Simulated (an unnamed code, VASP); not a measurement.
**Two plane-wave programs on Ru**

File INCAR:

```
PREC = Accurate
ENCUT = 420
EDIFF = 1E-8
ISMEAR = -1
SIGMA = 0.15
LREAL = F
LASPH = T
NELM = 120
ALGO = Normal
ISIF = 2
LWAVE = F
LCHARG = F
GGA = PE
LEFG = T
NBANDS = 23
GGA_COMPAT = F
```

The input KPOINTS:

```
regular mesh
0
Gamma
  18 18 10
```

POSCAR

```
Ru
1.0
    2.7222232901      0.0000000000      0.0000000000
   -1.3611116451      2.3575145240      0.0000000000
    0.0000000000      0.0000000000      4.2973136336
Ru
2
Direct
    0.3333333333      0.6666666667      0.2500000000
    0.6666666667      0.3333333333      0.7500000000
```

Input for the unnamed code:

```yaml
crystal:
  lattice:
    - [2.7222232901, 0.0, 0.0]
    - [-1.3611116451, 2.357514524, 0.0]
    - [0.0, 0.0, 4.2973136336]
  atoms:
    - { symbol: Ru, position: [0.3333333333, 0.6666666667, 0.25] }
    - { symbol: Ru, position: [0.6666666667, 0.3333333333, 0.75] }
basis:
  ecutwfc: 420
kpoints:
  mp_grid: { grid: [18, 18, 10] }
hamiltonian:
  xc: pbe
scf:
  occupations: { method: fermi_dirac, width: 0.15 }
output:
  forces: true
  stress: true
  eigenvalues: true
  efg: {}
checkpoint:
  read: start.run
  write: ck
  compress: false
  write_wavefunctions: false
  write_every: 100000
```

Alike in both runs: task electric field gradients; functional PBE; k mesh 18 × 18 × 10; occupations fermi-dirac, width 0.15 eV; no spin polarisation.

|  | VASP | unnamed code |
| --- | --- | --- |
| version | VASP 6.6.1 | unnamed code |
| potentials or method | VASP PAW PBE potentials, release 64 (Ru_sv) | scalar-relativistic, plane waves, PAW |
| plane-wave cutoff (eV) | 420 | 420 |
| valence electrons in the cell | 32 | 32 |

The unnamed code gave:

```
gap on the k mesh at the Fermi level (eV)            : none
size of Vzz on the site where it differs most (V/Å²) : 10.3
```

Estimate VASP's values.

gap on the k mesh at the Fermi level (eV): none; size of Vzz on the site where it differs most (V/Å²): 13.6.

A gap of «none» marks a metal or a gap that the smearing closes. With one functional, cell and mesh, what is left measures potentials, basis and numerics.

Run times:

- unnamed code: 1.9 s of wall time on 1 thread of an AMD EPYC 9R45 (Zen 5), started by `dft run input.yaml --threads 1 --pin off --max-ram 3072MiB --backend cpu --events-out ev --progress --plain --runs-dir out`.

Each run was timed once on a shared host, so it is rough. A run may also have computed things that aren't shown. The unnamed code was a development build. These times show the scale of the cost.
